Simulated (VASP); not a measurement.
# Mg6O5 (a cell with a defect) in VASP: single point with PBEsol

Aim: the single point of Mg6O5 (a cell with a defect) with PBEsol.

All numbers are computed with VASP 6.6.1; they aren't measurements. Logs are shortened: lines on timing, memory, paths and dates and some standing lists are left out, and cuts for length are marked.

## Step 1: The cell of the first run

The cell holds a defect, 11 atoms: a = 5.591 Å, b = 5.591 Å, c = 5.591 Å, α = 90.00°, β = 90.00°, γ = 90.00°.

## Step 2: Single point, PBEsol

INCAR

```
SYSTEM = Mg6O5
ALGO = Normal ; EDIFF = 1E-6
ENCUT = 620 ; GGA = PS
GGA_COMPAT = .False. ; ISIF = 2
ISMEAR = 0 ; LASPH = .True.
LCHARG = .False. ; LREAL = .False.
LWAVE = .False. ; NBANDS = 56
NELM = 120 ; PREC = Accurate
SIGMA = 0.05
```

KPOINTS

```
k-points
0
Gamma
  4 4 4
  0 0 0
```

POSCAR

```
Mg6O5
1.0
    5.5908553621      0.0000000000      0.0000000000
    0.0000000000      5.5908553621      0.0000000000
    0.0000000000      0.0000000000      5.5908553621
Mg O
6 5
Direct
    0.2500000000      0.0000000000      0.5000000000
    0.0000000000      0.5000000000      0.2500000000
    0.5000000000      0.7500000000      0.0000000000
    0.7500000000      0.0000000000      0.5000000000
    0.0000000000      0.5000000000      0.7500000000
    0.5000000000      0.2500000000      0.0000000000
    0.5000000000      0.0000000000      0.2500000000
    0.0000000000      0.7500000000      0.5000000000
    0.7500000000      0.3747955447      0.0000000000
    0.5000000000      0.0000000000      0.7500000000
    0.0000000000      0.2500000000      0.5000000000
```

Potentials or basis: VASP PAW PBE potentials, release 64 (Mg_sv, O).

On the command line:

```console
$ cat potpaw_PBE.64/Mg_sv/POTCAR potpaw_PBE.64/O/POTCAR > POTCAR
$ mpirun -np 1 vasp_std > vasp.out
```

OUTCAR:

```text
SYSTEM = Mg6O5
   EDIFF = 1E-6
   ENCUT = 620
   GGA = PS
   ISIF = 2
   ISMEAR = 0
   LASPH = .True.
   LREAL = .False.
   NELM = 120
   PREC = Accurate

 ion  position               nearest neighbor table
   1  0.250  0.000  0.500-   7 1.98   8 1.98  10 1.98  11 1.98
   2  0.000  0.500  0.250-   8 1.98  11 1.98   9 2.10
   3  0.500  0.750  0.000-   7 1.98  10 1.98
   4  0.750  0.000  0.500-   7 1.98   8 1.98  10 1.98  11 1.98
   5  0.000  0.500  0.750-   8 1.98  11 1.98   9 2.10
   6  0.500  0.250  0.000-   9 1.56   7 1.98  10 1.98
   7  0.500  0.000  0.250-   1 1.98   3 1.98   4 1.98   6 1.98
   8  0.000  0.750  0.500-   1 1.98   2 1.98   4 1.98   5 1.98
   9  0.750  0.375  0.000-   6 1.56   5 2.10   2 2.10
  10  0.500  0.000  0.750-   1 1.98   3 1.98   4 1.98   6 1.98
  11  0.000  0.250  0.500-   1 1.98   2 1.98   4 1.98   5 1.98

  LATTYP: Found a simple cubic cell.
 ALAT       =     5.5908553621

  Lattice vectors:

 A1 = (   5.5908553621,   0.0000000000,   0.0000000000)
 A2 = (   0.0000000000,   5.5908553621,   0.0000000000)
 A3 = (   0.0000000000,   0.0000000000,   5.5908553621)

Analysis of symmetry for initial positions (statically):
=====================================================================
 Subroutine PRICEL returns:
 Original cell was already a primitive cell.

 Routine SETGRP: Setting up the symmetry group for a
 simple cubic supercell.

 Subroutine GETGRP returns: Found  2 space group operations
 (whereof  2 operations were pure point group operations)
 out of a pool of 48 trial point group operations.

The static configuration has the point symmetry C_1h.

Analysis of symmetry for dynamics (positions and initial velocities):
=====================================================================
 Subroutine PRICEL returns:
 Original cell was already a primitive cell.

 Routine SETGRP: Setting up the symmetry group for a
 simple cubic supercell.

 Subroutine GETGRP returns: Found  2 space group operations
 (whereof  2 operations were pure point group operations)
 out of a pool of 48 trial point group operations.

The dynamic configuration has the point symmetry C_1h.

 Subroutine INISYM returns: Found  2 space group operations
 (whereof  2 operations are pure point group operations),
 and found     1 'primitive' translations

[... 119 lines left out ...]
   ISYM   =      2    0-nonsym 1-usesym 2-fastsym
   POTIM  = 0.5000    time-step for ionic-motion
   TEBEG  =    0.0;   TEEND  =   0.0 temperature during run
   PSTRESS=    0.0 pullay stress
   NELECT =      90.0000    total number of electrons
   NUPDOWN=      -1.0000    fix difference up-down
   EMIN   =  10.00;   EMAX   =-10.00  energy-range for DOS
   EFERMI =   0.00;   METHOD = LEGACY
   ISMEAR =     0;   SIGMA  =   0.05  broadening in eV -4-tet -1-fermi 0-gaus
   EFERMI_NEDOS =   21; number of points for ismear=-14 and -15
   IALGO  =     38    algorithm
   IMIX   =      4    mixing-type and parameters
     AMIX     =   0.40;   BMIX     =  1.00
     AMIX_MAG =   1.60;   BMIX_MAG =  1.00
  volume/ion in A,a.u.               =      15.89       107.21
  Fermi-wavevector in a.u.,A,eV,Ry     =   1.312232  2.479760 23.428603  1.721954
  Thomas-Fermi vector in A             =   2.442639
   LORBIT       =      0    0 simple, 1 ext, 2 COOP (PROOUT), +10 PAW based schemes
   GGA     = PS    functional components
   LHFCALC =     F    Hartree Fock is set to
   AEXX    =    0.0000 exact exchange contribution
   IVDW    =     0    specifies the selected vdW correction
   LEPSILON=     F    determine dielectric tensor
   LRPA    =     F    only Hartree local field effects (RPA)
 non-spin polarized calculation
 Gauss-broadening in eV      SIGMA  =   0.05
  energy-cutoff  :      620.00
  volume of cell :      174.76
 maximum number of plane-waves:      6158
 NGX is ok and might be reduce to    48
   NGX = 23   NGY = 23   NGZ = 23

 number of electron      89.9999903 magnetization

 Free energy of the ion-electron system (eV)
  ---------------------------------------------------
  ext. energy  EPLUGINS =         0.00000000
  ---------------------------------------------------
  free energy    TOTEN  =       -58.97070671 eV

  energy without entropy =      -58.97070671  energy(sigma->0) =      -58.97070671

 E-fermi :   2.0923     XC(G=0):  -8.7951

 val. band max:        1.6560756021   @ k =   0.5000   0.5000   0.5000
 cond. band min:       2.8375767154   @ k =   0.5000   0.0000   0.0000
 fundamental gap:      1.1815011134
 Fermi energy:         2.0922922040

 k-point     1 :       0.0000    0.0000    0.0000
  band No.  band energies     occupation
      1     -73.1677      2.00000
      2     -72.7149      2.00000
      3     -72.7082      2.00000
      4     -71.9645      2.00000
      5     -71.9402      2.00000
      6     -71.5631      2.00000
[... 1405 lines left out ...]
     55       9.6419      0.00000
     56       9.8035      0.00000

 [... further k-points ...]

------------------------ aborting loop because EDIFF is reached ----------------------------------------

  FORCE on cell =-STRESS in cart. coord.  units (eV):
  Direction    XX          YY          ZZ          XY          YZ          ZX
  --------------------------------------------------------------------------------------
  -------------------------------------------------------------------------------------
  Total        9.4845838      2.0690508      0.0455259      6.9323342      0.0000000      0.0000000
  in kB       86.9549054     18.9691107      0.4173827     63.5558164      0.0000000      0.0000000
  external PRESSURE =      35.4471330 kB  Pullay stress =       0.0000000 kB

 VOLUME and BASIS-vectors are now :
 -----------------------------------------------------------------------------
  energy-cutoff  :      620.00
  volume of cell :      174.76
      direct lattice vectors                 reciprocal lattice vectors
     5.590855362  0.000000000  0.000000000     0.178863508  0.000000000  0.000000000
     0.000000000  5.590855362  0.000000000     0.000000000  0.178863508  0.000000000
     0.000000000  0.000000000  5.590855362     0.000000000  0.000000000  0.178863508

 POSITION                                       TOTAL-FORCE (eV/Angst)
 -----------------------------------------------------------------------------------
      1.39771      0.00000      2.79543         0.037155      0.055642      0.000000
      0.00000      2.79543      1.39771        -0.267273     -0.781485      0.070957
      2.79543      4.19314      0.00000        -0.336486      0.239777      0.000000
      4.19314      0.00000      2.79543        -0.030436      0.398212      0.000000
      0.00000      2.79543      4.19314        -0.267273     -0.781485     -0.070957
      2.79543      1.39771      0.00000        -8.408389     -5.183696      0.000000
      2.79543      0.00000      1.39771        -0.145210     -0.594466      0.050547
      0.00000      4.19314      2.79543        -0.324042     -0.204664      0.000000
      4.19314      2.09543      0.00000         9.639730      7.294611      0.000000
      2.79543      0.00000      4.19314        -0.145210     -0.594466     -0.050547
      0.00000      1.39771      2.79543         0.247434      0.152019      0.000000
 -----------------------------------------------------------------------------------
    total drift:                                0.000430     -0.000034      0.000000

  FREE ENERGIE OF THE ION-ELECTRON SYSTEM (eV)
  ---------------------------------------------------
  free  energy   TOTEN  =       -58.9707067055 eV

  energy  without entropy=      -58.9707067055  energy(sigma->0) =      -58.97070671
```

OSZICAR:

```text
N       E                     dE             d eps       ncg     rms          rms(c)
DAV:   1     0.115399534777E+04    0.11540E+04   -0.64031E+04  4096   0.199E+03
DAV:   2     0.594509866591E+02   -0.10945E+04   -0.10690E+04  3816   0.593E+02
DAV:   3    -0.519042806294E+02   -0.11136E+03   -0.11069E+03  4296   0.157E+02
DAV:   4    -0.708543076660E+02   -0.18950E+02   -0.18789E+02  5248   0.517E+01
DAV:   5    -0.726790330098E+02   -0.18247E+01   -0.18245E+01  4168   0.134E+01    0.221E+01
DAV:   6    -0.593424092610E+02    0.13337E+02   -0.53338E+01  3688   0.279E+01    0.856E+00
DAV:   7    -0.592040782766E+02    0.13833E+00   -0.40900E+00  4488   0.728E+00    0.423E+00
DAV:   8    -0.589867636947E+02    0.21731E+00   -0.53087E-01  3960   0.382E+00    0.105E+00
DAV:   9    -0.589663566707E+02    0.20407E-01   -0.86317E-02  4144   0.137E+00    0.309E-01
DAV:  10    -0.589696656591E+02   -0.33090E-02   -0.14164E-02  3840   0.660E-01    0.151E-01
DAV:  11    -0.589703856644E+02   -0.72001E-03   -0.21767E-03  4064   0.216E-01    0.714E-02
DAV:  12    -0.589706164818E+02   -0.23082E-03   -0.72035E-04  4272   0.117E-01    0.500E-02
DAV:  13    -0.589706626795E+02   -0.46198E-04   -0.11373E-04  4264   0.604E-02    0.228E-02
DAV:  14    -0.589707042293E+02   -0.41550E-04   -0.64176E-05  3744   0.343E-02    0.921E-03
DAV:  15    -0.589707059970E+02   -0.17677E-05   -0.12078E-05  3392   0.175E-02    0.529E-03
DAV:  16    -0.589707067055E+02   -0.70850E-06   -0.22079E-06  3056   0.843E-03
   1 F= -.58970707E+02 E0= -.58970707E+02  d E =-.387559E-36
```

stdout:

```text
POSCAR found type information on POSCAR MgO
 POSCAR found :  2 types and      11 ions
 scaLAPACK will be used
 -----------------------------------------------------------------------------
|                                                                             |
|                                                                             |
|     You enforced a specific xc type in the INCAR file but a different       |
|     I HOPE YOU KNOW WHAT YOU ARE DOING!                                     |
|                                                                             |
 -----------------------------------------------------------------------------

 LDA part: xc-table for (Slater+PW92), standard interpolation
 POSCAR, INCAR and KPOINTS ok, starting setup
 FFT: planning ... GRIDC
 FFT: planning ... GRID_SOFT
 FFT: planning ... GRID
 WAVECAR not read
 entering main loop
```

Wall time 3.7 min (1 thread of AMD EPYC 9R45 (Zen 5), shared host); peak memory 0.44 GiB.

Results:

| Item | Value |
| --- | --- |
| Free energy | -58.9707 eV |
| Pressure | 3.5 GPa |
| Largest force | 12.089 eV/Å |
| Band gap on the k mesh | 1.18 eV |

Forces on the atoms (eV/Å):
```
Mg   0.037  0.056  0.000
Mg  -0.267 -0.781  0.071
Mg  -0.336  0.240  0.000
Mg  -0.030  0.398  0.000
Mg  -0.267 -0.781 -0.071
Mg  -8.408 -5.184  0.000
O   -0.145 -0.594  0.051
O   -0.324 -0.205  0.000
O    9.640  7.295  0.000
O   -0.145 -0.594 -0.051
O    0.247  0.152  0.000
```

Stress tensor (GPa, compression positive):
```
8.70 6.36 0.00
6.36 1.90 0.00
0.00 0.00 0.04
```

Caveat: the cell differs from its parent crystal (atoms taken out, atom 9 moved 0.000 of the way to it and -0.700 Å across, host rigid); the PAW data sets were made with another functional, which shifts forces and pressure a little.
